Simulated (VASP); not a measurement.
# SiC (F-43m) in VASP: a series of runs

The runs below take SiC through relaxation of cell and atoms, with PBE.

Program: VASP 6.6.1. These are calculated values, not measurements. Logs are shortened: lines on timing, memory, paths and dates and some standing lists are left out, and cuts for length are marked.

### Step 1. The cell of the first run

The structure is cubic, space group F-43m (No. 216). The conventional cell has a = 4.059 Å, b = 4.059 Å, c = 4.059 Å, α = 90.00°, β = 90.00°, γ = 90.00°. Within 2.3 Å of Si (site symmetry -43m) lie 4 C at 1.76 Å. C (site symmetry -43m) has 4 Si at 1.76 Å within 2.3 Å.

### Step 2. Relaxation of cell and atoms, PBE, target pressure 75 GPa, at which the enthalpy is minimised

The input, INCAR:

```
ALGO = Normal
EDIFF = 1E-7
EDIFFG = -0.004
ENCUT = 600
GGA = PE
GGA_COMPAT = F
IBRION = 2
ISIF = 3
ISMEAR = 0
LASPH = T
LCHARG = F
LREAL = F
LWAVE = F
NELM = 120
NELMIN = 4
NSW = 70
PREC = Accurate
PSTRESS = 750.0
SIGMA = 0.02
```

The input, KPOINTS:

```
k-points
0
Gamma
  16 16 16
```

The input, POSCAR:

```
SiC
1.0
    0.0000000000      2.0296849923      2.0296849923
    2.0296849923      0.0000000000      2.0296849923
    2.0296849923      2.0296849923      0.0000000000
Si C
1 1
Direct
    0.0000000000      0.0000000000      0.0000000000
    0.2500000000      0.2500000000      0.2500000000
```

Potentials or basis: VASP PAW PBE potentials, release 64 (Si, C).

Started as:

```
$ cat potpaw_PBE.64/Si/POTCAR potpaw_PBE.64/C/POTCAR > POTCAR
$ mpirun -np 1 vasp_std > vasp.out
```

OUTCAR:

```text
EDIFF = 1E-7
   EDIFFG = -0.004
   ENCUT = 600
   GGA = PE
   IBRION = 2
   ISIF = 3
   ISMEAR = 0
   LASPH = T
   LREAL = F
   NELM = 120
   NELMIN = 4
   NSW = 70
   PREC = Accurate
   PSTRESS = 750.0

 ion  position               nearest neighbor table
   1  0.000  0.000  0.000-   2 1.76   2 1.76   2 1.76   2 1.76
   2  0.250  0.250  0.250-   1 1.76   1 1.76   1 1.76   1 1.76

  LATTYP: Found a face centered cubic cell.
 ALAT       =     4.0593699846

  Lattice vectors:

 A1 = (   0.0000000000,   2.0296849923,   2.0296849923)
 A2 = (   2.0296849923,   0.0000000000,   2.0296849923)
 A3 = (   2.0296849923,   2.0296849923,   0.0000000000)

Analysis of symmetry for initial positions (statically):
=====================================================================
 Subroutine PRICEL returns:
 Original cell was already a primitive cell.

 Routine SETGRP: Setting up the symmetry group for a
 face centered cubic supercell.

 Subroutine GETGRP returns: Found 24 space group operations
 (whereof 24 operations were pure point group operations)
 out of a pool of 48 trial point group operations.

The static configuration has the point symmetry T_d .

Analysis of symmetry for dynamics (positions and initial velocities):
=====================================================================
 Subroutine PRICEL returns:
 Original cell was already a primitive cell.

 Routine SETGRP: Setting up the symmetry group for a
 face centered cubic supercell.

 Subroutine GETGRP returns: Found 24 space group operations
 (whereof 24 operations were pure point group operations)
 out of a pool of 48 trial point group operations.

The dynamic configuration has the point symmetry T_d .

 Subroutine INISYM returns: Found 24 space group operations
 (whereof 24 operations are pure point group operations),
 and found     1 'primitive' translations

----------------------------------------------------------------------------------------

                                     Primitive cell

  volume of cell :      16.7231

  direct lattice vectors                    reciprocal lattice vectors
[... 94 lines left out ...]
   ISYM   =      2    0-nonsym 1-usesym 2-fastsym
   POTIM  = 0.5000    time-step for ionic-motion
   TEBEG  =    0.0;   TEEND  =   0.0 temperature during run
   PSTRESS=  750.0 pullay stress
   NELECT =       8.0000    total number of electrons
   NUPDOWN=      -1.0000    fix difference up-down
   EMIN   =  10.00;   EMAX   =-10.00  energy-range for DOS
   EFERMI =   0.00;   METHOD = LEGACY
   ISMEAR =     0;   SIGMA  =   0.02  broadening in eV -4-tet -1-fermi 0-gaus
   EFERMI_NEDOS =   21; number of points for ismear=-14 and -15
   IALGO  =     38    algorithm
   IMIX   =      4    mixing-type and parameters
     AMIX     =   0.40;   BMIX     =  1.00
     AMIX_MAG =   1.60;   BMIX_MAG =  1.00
  volume/ion in A,a.u.               =       8.36        56.43
  Fermi-wavevector in a.u.,A,eV,Ry     =   1.280362  2.419534 22.304404  1.639327
  Thomas-Fermi vector in A             =   2.412794
   LORBIT       =      0    0 simple, 1 ext, 2 COOP (PROOUT), +10 PAW based schemes
   GGA     = PE    functional components
   LHFCALC =     F    Hartree Fock is set to
   AEXX    =    0.0000 exact exchange contribution
   IVDW    =     0    specifies the selected vdW correction
   LEPSILON=     F    determine dielectric tensor
   LRPA    =     F    only Hartree local field effects (RPA)
 conjugate gradient relaxation of ions
 non-spin polarized calculation
 Gauss-broadening in eV      SIGMA  =   0.02
  energy-cutoff  :      600.00
  volume of cell :       16.72
 maximum number of plane-waves:       568
   NGX = 11   NGY = 11   NGZ = 11

--------------------------------------- Ionic step        1  -------------------------------------------

 number of electron       8.0000000 magnetization

 Free energy of the ion-electron system (eV)
  ---------------------------------------------------
  ext. energy  EPLUGINS =         0.00000000
  ---------------------------------------------------
  free energy    TOTEN  =       -14.23073006 eV

  energy without entropy =      -14.23073006  energy(sigma->0) =      -14.23073006

------------------------ aborting loop because EDIFF is reached ----------------------------------------

  FORCE on cell =-STRESS in cart. coord.  units (eV):
  Direction    XX          YY          ZZ          XY          YZ          ZX
  --------------------------------------------------------------------------------------
  -------------------------------------------------------------------------------------
  Total        7.7816050      7.7816050      7.7816050     -0.0000000     -0.0000000      0.0000000
  in kB      745.5278054    745.5278054    745.5278054     -0.0000000     -0.0000000      0.0000000
  external PRESSURE =      -4.4721946 kB  Pullay stress =     750.0000000 kB
[... 63 lines left out ...]
--------------------------------------- Ionic step        3  -------------------------------------------

 number of electron       8.0000000 magnetization

 Free energy of the ion-electron system (eV)
  ---------------------------------------------------
  ext. energy  EPLUGINS =         0.00000000
  ---------------------------------------------------
  free energy    TOTEN  =       -14.22297836 eV

  energy without entropy =      -14.22297836  energy(sigma->0) =      -14.22297836

 E-fermi :  10.8343     XC(G=0): -12.3160

 val. band max:       10.6902942890   @ k =   0.0000   0.0000   0.0000
 cond. band min:      11.8185524395   @ k =   0.5000   0.5000   0.0000
 fundamental gap:      1.1282581504
 Fermi energy:        10.8342529878

 k-point     1 :       0.0000    0.0000    0.0000
  band No.  band energies     occupation
      1      -6.4880      2.00000
      2      10.6903      2.00000
      3      10.6903      2.00000
      4      10.6903      2.00000
      5      19.4907      0.00000
      6      19.6634      0.00000
      7      19.6634      0.00000
      8      19.6634      0.00000
[... 243 lines left out ...]
 k-point    24 :      -0.0625    0.0625    0.0000
  band No.  band energies     occupation
      1      -6.2479      2.00000
      2       9.7611      2.00000
      3      10.2412      2.00000
      4      10.6846      2.00000
      5      19.3189      0.00000
      6      19.8131      0.00000
      7      19.9447      0.00000
      8      20.5157      0.00000

 [... further k-points ...]

------------------------ aborting loop because EDIFF is reached ----------------------------------------

  FORCE on cell =-STRESS in cart. coord.  units (eV):
  Direction    XX          YY          ZZ          XY          YZ          ZX
  --------------------------------------------------------------------------------------
  -------------------------------------------------------------------------------------
  Total        7.8221014      7.8221014      7.8221014      0.0000000     -0.0000000      0.0000000
  in kB      750.1527161    750.1527161    750.1527161      0.0000000     -0.0000000      0.0000000
  external PRESSURE =       0.1527161 kB  Pullay stress =     750.0000000 kB
[... 21 lines left out ...]
  energy  without entropy=      -14.2229783648  energy(sigma->0) =      -14.22297836

  enthalpy is  TOTEN    =        -6.4024694323 eV   P V=        7.8205089326

 reached required accuracy - stopping structural energy minimisation
```

CONTCAR:

```text
SiC
   1.00000000000000
    -0.0000000000000000    2.0290127679271053    2.0290127679271053
     2.0290127679271053   -0.0000000000000000    2.0290127679271053
     2.0290127679271053    2.0290127679271053    0.0000000000000000
  Si              C
     1     1
Direct
     0.0000000000000000    0.0000000000000000    0.0000000000000000
     0.2500000000000000    0.2500000000000000    0.2500000000000000

  0.00000000E+00  0.00000000E+00  0.00000000E+00
  0.00000000E+00  0.00000000E+00  0.00000000E+00
```

Wall time 33 s (1 thread of Intel Xeon (Emerald Rapids), shared host); peak memory 0.15 GiB.

Results:

```
Free energy                                                : -14.2230 eV
Relaxed volume                                             : 8.35 Å³/atom
Relaxed cell                                               : a = 2.869 Å, b = 2.869 Å, c = 2.869 Å, α = 60.00°, β = 60.00°, γ = 60.00°
Space group after relaxing (to 0.1 Å)                      : F-43m (No. 216)
Energy change on relaxing (the run minimises the enthalpy) : +3.9 meV/atom
Ionic steps                                                : 3
Pressure after relaxing                                    : 75.0 GPa
Band gap on the k mesh                                     : 1.13 eV (least direct gap 4.72 eV)
```

The path:
```csv
step,energy change (eV),largest force (eV/Å),pressure (GPa),volume (Å³)
1,0.0000,0.0000,74.55,16.72
2,0.0265,0.0000,76.14,16.67
3,0.0078,0.0000,75.02,16.71
```

Final structure:
```yaml
crystal:
  lattice:
    - [0.00000, 2.02901, 2.02901]
    - [2.02901, 0.00000, 2.02901]
    - [2.02901, 2.02901, 0.00000]
  atoms:
    - { symbol: Si, position: [0.00000, 0.00000, 0.00000] }
    - { symbol: C, position: [0.25000, 0.25000, 0.25000] }
```

Caveat: the cell is relaxed towards a set pressure, so the run minimises the enthalpy, not the energy. A k mesh can miss the band edges.

### Step 3. Relaxation of cell and atoms, PBE, target pressure 30 GPa, at which the enthalpy is minimised

This run uses another cell than the first one, of 9.38 Å³/atom.

The input, INCAR:

```
PREC = Accurate
ENCUT = 600
EDIFF = 1E-7
ISMEAR = 0
SIGMA = 0.02
LREAL = False
LASPH = True
NELM = 120
ALGO = Normal
ISIF = 3
LWAVE = False
LCHARG = False
GGA = PE
IBRION = 2
NSW = 70
EDIFFG = -0.004
PSTRESS = 300.0
GGA_COMPAT = False
NELMIN = 4
```

The input, KPOINTS:

```
Automatic mesh
0
Gamma
  16 16 16
```

The input, POSCAR:

```
SiC
1.0
    0.0000000000      2.1087706094      2.1087706094
    2.1087706094      0.0000000000      2.1087706094
    2.1087706094      2.1087706094      0.0000000000
Si C
1 1
Direct
    0.0000000000      0.0000000000      0.0000000000
    0.2500000000      0.2500000000      0.2500000000
```

Potentials or basis: VASP PAW PBE potentials, release 64 (Si, C).

Started as:

```
$ cat potpaw_PBE.64/Si/POTCAR potpaw_PBE.64/C/POTCAR > POTCAR
$ mpirun -np 1 vasp_std > vasp.out
```

Run time: 31 s. Hardware: 1 thread of Intel Xeon 8481C, shared host; peak memory 0.15 GiB.

It converged, with:

```
Free energy                                                : -14.8678 eV
Relaxed volume                                             : 9.37 Å³/atom
Relaxed cell                                               : a = 2.981 Å, b = 2.981 Å, c = 2.981 Å, α = 60.00°, β = 60.00°, γ = 60.00°
Space group after relaxing (to 0.1 Å)                      : F-43m (No. 216)
Energy change on relaxing (the run minimises the enthalpy) : +1.7 meV/atom
Ionic steps                                                : 3
Pressure after relaxing                                    : 30.0 GPa
Band gap on the k mesh                                     : 1.26 eV (least direct gap 4.63 eV)
```

The path:
| step | energy change (eV) | largest force (eV/Å) | pressure (GPa) | volume (Å³) |
| --- | --- | --- | --- | --- |
| 1 | 0.0000 | 0.0000 | 29.70 | 18.76 |
| 2 | 0.0090 | 0.0000 | 30.52 | 18.71 |
| 3 | 0.0034 | 0.0000 | 30.01 | 18.74 |

Final structure:
```
Si C
1.0
     0.00000    2.10808    2.10808
     2.10808    0.00000    2.10808
     2.10808    2.10808    0.00000
Si C
1 1
Direct
  0.00000 0.00000 0.00000
  0.25000 0.25000 0.25000
```

Levels at points of the mesh, in eV from the valence-band top:
```csv
k point,band 1,band 2,band 3,band 4,band 5,band 6,band 7,band 8
"(0.00, 0.00, 0.00)",-16.20,0.00,0.00,0.00,7.41,8.04,8.04,8.04
"(0.50, 0.00, 0.00)",-12.25,-9.10,-1.07,-1.07,6.36,7.64,7.64,10.61
"(0.50, 0.50, 0.00)",-10.70,-8.12,-3.37,-3.37,1.26,4.69,15.22,15.22
```

Caveat: the cell is relaxed towards a set pressure, so the run minimises the enthalpy, not the energy.

### Step 4. Relaxation of cell and atoms, PBE, target pressure 250 GPa, at which the enthalpy is minimised

This run uses another cell than the first one, of 6.50 Å³/atom.

The input, INCAR:

```
ALGO = Normal
EDIFF = 1E-7
EDIFFG = -0.004
ENCUT = 600
GGA = PE
GGA_COMPAT = False
IBRION = 2
ISIF = 3
ISMEAR = 0
LASPH = True
LCHARG = False
LREAL = False
LWAVE = False
NELM = 120
NELMIN = 4
NSW = 70
PREC = Accurate
PSTRESS = 2500.0
SIGMA = 0.02
```

The input, KPOINTS:

```
k-points
0
Gamma
  16 16 16
```

The input, POSCAR:

```
SiC
1.0
    0.0000000000      1.8663831366      1.8663831366
    1.8663831366      0.0000000000      1.8663831366
    1.8663831366      1.8663831366      0.0000000000
Si C
1 1
Direct
    0.0000000000      0.0000000000      0.0000000000
    0.2500000000      0.2500000000      0.2500000000
```

Potentials or basis: VASP PAW PBE potentials, release 64 (Si, C).

Started as:

```
$ cat potpaw_PBE.64/Si/POTCAR potpaw_PBE.64/C/POTCAR > POTCAR
$ mpirun -np 1 vasp_std > vasp.out
```

OUTCAR:

```text
EDIFF = 1E-7
   EDIFFG = -0.004
   ENCUT = 600
   GGA = PE
   IBRION = 2
   ISIF = 3
   ISMEAR = 0
   LASPH = True
   LREAL = False
   NELM = 120
   NELMIN = 4
   NSW = 70
   PREC = Accurate
   PSTRESS = 2500.0

 ion  position               nearest neighbor table
   1  0.000  0.000  0.000-   2 1.62   2 1.62   2 1.62   2 1.62
   2  0.250  0.250  0.250-   1 1.62   1 1.62   1 1.62   1 1.62

  LATTYP: Found a face centered cubic cell.
 ALAT       =     3.7327662732

  Lattice vectors:

 A1 = (   0.0000000000,   1.8663831366,   1.8663831366)
 A2 = (   1.8663831366,   0.0000000000,   1.8663831366)
 A3 = (   1.8663831366,   1.8663831366,   0.0000000000)

Analysis of symmetry for initial positions (statically):
[... 262 lines left out ...]

 val. band max:       14.2569076069   @ k =  -0.0625   0.0625   0.0000
 cond. band min:      15.0334640252   @ k =   0.5000   0.5000   0.0000
 fundamental gap:      0.7765564183
 Fermi energy:        14.4101247227

 k-point     1 :       0.0000    0.0000    0.0000
  band No.  band energies     occupation
      1      -5.2547      2.00000
      2      14.2340      2.00000
      3      14.2340      2.00000
      4      14.2340      2.00000
      5      25.6892      0.00000
      6      25.6892      0.00000
      7      25.6892      0.00000
      8      26.2728      0.00000
[... 243 lines left out ...]
 k-point    24 :      -0.0625    0.0625    0.0000
  band No.  band energies     occupation
      1      -4.9668      2.00000
      2      13.2616      2.00000
      3      13.7452      2.00000
      4      14.2569      2.00000
      5      25.3270      0.00000
      6      25.8877      0.00000
      7      26.2351      0.00000
      8      26.9786      0.00000

 [... further k-points ...]

------------------------ aborting loop because EDIFF is reached ----------------------------------------

  FORCE on cell =-STRESS in cart. coord.  units (eV):
  Direction    XX          YY          ZZ          XY          YZ          ZX
  --------------------------------------------------------------------------------------
  -------------------------------------------------------------------------------------
  Total       20.2767816     20.2767816     20.2767816     -0.0000000      0.0000000     -0.0000000
  in kB     2500.1950741   2500.1950741   2500.1950741     -0.0000000      0.0000000     -0.0000000
  external PRESSURE =       0.1950741 kB  Pullay stress =    2500.0000000 kB
[... 21 lines left out ...]
  energy  without entropy=      -10.7763421682  energy(sigma->0) =      -10.77634217

  enthalpy is  TOTEN    =         9.4988573902 eV   P V=       20.2751995584

 reached required accuracy - stopping structural energy minimisation
```

Wall time 34 s (1 thread of Intel Xeon 8481C, shared host); peak memory 0.15 GiB.

Results:

- Free energy: -10.7763 eV
- Relaxed volume: 6.50 Å³/atom
- Relaxed cell: a = 2.639 Å, b = 2.639 Å, c = 2.639 Å, α = 60.00°, β = 60.00°, γ = 60.00°
- Space group after relaxing (to 0.1 Å): F-43m (No. 216)
- Energy change on relaxing (the run minimises the enthalpy): +6.9 meV/atom
- Ionic steps: 3
- Pressure after relaxing: 250.0 GPa
- Band gap on the k mesh: 0.78 eV (least direct gap 4.80 eV)

The path:
```tsv
step	energy change (eV)	largest force (eV/Å)	pressure (GPa)	volume (Å³)
1	0.0000	0.0000	249.36	13.00
2	0.0765	0.0000	253.02	12.95
3	0.0138	0.0000	250.02	12.99
```

Final structure:
```yaml
crystal:
  lattice:
    - [0.00000, 1.86596, 1.86596]
    - [1.86596, 0.00000, 1.86596]
    - [1.86596, 1.86596, 0.00000]
  atoms:
    - { symbol: Si, position: [0.00000, 0.00000, 0.00000] }
    - { symbol: C, position: [0.25000, 0.25000, 0.25000] }
```

Caveat: the cell is relaxed towards a set pressure, so the run minimises the enthalpy, not the energy; semilocal functionals underestimate gaps, and a narrow one can read as zero.

### Step 5. Summary

| cell | gap on the mesh (eV) | pressure (GPa) |
| --- | --- | --- |
| relaxed to 75 GPa from a = 2.870 Å, angles 60.0°, 2 atoms | 1.13 | 75.0 |
| relaxed to 30 GPa from a = 2.982 Å, angles 60.0°, 2 atoms | 1.26 | 30.0 |
| relaxed to 250 GPa from a = 2.639 Å, angles 60.0°, 2 atoms | 0.78 | 250.0 |

Alike in all rows: task relaxation of cell and atoms; level PBE; potentials or basis VASP PAW PBE potentials, release 64 (Si, C); no spin polarisation; k mesh 16 × 16 × 16; cutoff (eV) 600; smearing gaussian 0.02 eV.

Caveats: the cell is relaxed towards a set pressure, so the run minimises the enthalpy, not the energy; semilocal functionals underestimate gaps, and a narrow one can read as zero (at least some runs).

Absolute energies hang on the potentials; compare differences alone.
